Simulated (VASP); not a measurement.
# La3SnC: single point with LDA

La3SnC:

```
La Sn C
1.0
     5.09987    0.00000    0.00000
     0.00000    5.09987    0.00000
     0.00000    0.00000    5.09987
La Sn C
3 1 1
Direct
  0.50000 0.00000 0.00000
  0.00000 0.00000 0.50000
  0.00000 0.50000 0.00000
  0.50000 0.50000 0.50000
  0.00000 0.00000 0.00000
```

```json
{
  "Program": "VASP 6.6.1",
  "Task": "single point",
  "Functional": "LDA",
  "Potentials or basis": "VASP PAW LDA potentials, release 64 (La, Sn_d, C)",
  "Cutoff": "600 eV",
  "k mesh": "4 × 4 × 4",
  "Occupations": "fermi-dirac, width 0.1 eV",
  "Spin": "no spin polarisation"
}
```

```
Pressure               : 0.0 GPa
Band gap on the k mesh : zero (an odd number of electrons rules out a gap without spin polarisation)
```

Levels at points of the mesh, in eV from the Fermi level:
| k point | band 21 | band 22 | band 23 | band 24 | band 25 | band 26 | band 27 | band 28 | band 29 | band 30 |
| --- | --- | --- | --- | --- | --- | --- | --- | --- | --- | --- |
| (0.00, 0.00, 0.00) | -0.97 | -0.79 | -0.79 | -0.79 | 0.00 | 0.00 | 0.00 | 0.05 | 0.05 | 0.05 |
| (0.50, 0.00, 0.00) | -2.37 | -1.25 | -1.25 | -0.43 | -0.41 | -0.41 | 0.54 | 1.14 | 1.41 | 1.65 |
| (0.50, 0.50, 0.00) | -2.86 | -1.90 | -1.77 | -1.77 | -0.87 | 1.19 | 1.19 | 1.28 | 1.28 | 1.57 |
| (0.50, 0.50, 0.50) | -3.31 | -3.31 | -0.52 | -0.52 | -0.52 | 1.06 | 1.06 | 1.06 | 1.52 | 1.52 |

Wall time 2.2 min on 1 thread of Intel Xeon 8481C (shared host), peak memory 0.25 GiB.

Caveat: spin-orbit coupling is left out, which moves the levels of the heavy elements.
